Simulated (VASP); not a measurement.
# Sc2SiSe: single point with PBE

Crystal: Sc2SiSe.

```xyz
4
Lattice="1.9217 1.1095 6.4448 -1.9217 1.1095 6.4448 0.0000 -2.2190 6.4448" Properties=species:S:1:pos:R:3 pbc="T T T"
Sc    0.0000    0.0000    4.7498
Sc    0.0000    0.0000   14.5847
Si    0.0000    0.0000    9.6672
Se    0.0000    0.0000    0.0000
```

The cell was generated, and may not be a known phase.

- Program: VASP 6.6.1
- Task: single point
- Functional: PBE
- Potentials or basis: VASP PAW PBE potentials, release 64 (Sc_sv, Si, Se)
- Cutoff: 520 eV
- k mesh: 6 × 6 × 6
- Occupations: gaussian, width 0.1 eV
- Spin: no spin polarisation
- Dipole correction: no
- Further INCAR settings: ALGO = Normal; EDIFF = 1e-06; NBANDS = 24

```
Pressure               : 0.3 GPa
Largest force          : 0.007 eV/Å
Band gap on the k mesh : zero (bands 16 and 17 overlap by 1.08 eV)
```

Forces in eV/Å, atoms in the order of the input:
```
Sc   0.000  0.000  0.007
Sc   0.000  0.000 -0.007
Si   0.000  0.000  0.000
Se   0.000  0.000  0.000
```

Levels at points of the mesh, in eV from the Fermi level:
```csv
k point,band 14,band 15,band 16,band 17,band 18,band 19
"(0.00, 0.00, 0.00)",0.28,0.83,0.87,0.87,0.97,0.97
"(0.50, 0.00, 0.00)",-3.01,-1.60,-0.45,0.69,1.50,2.68
"(0.50, 0.50, 0.00)",-2.04,-0.74,-0.64,-0.22,1.97,2.53
"(0.50, 0.50, 0.50)",-2.27,-0.30,-0.30,1.51,1.51,1.63
```

Wall time 120 s on 1 thread of Intel(R) Xeon(R) 6975P-C (Granite Rapids), with other jobs on the host, peak memory 0.4 GiB.
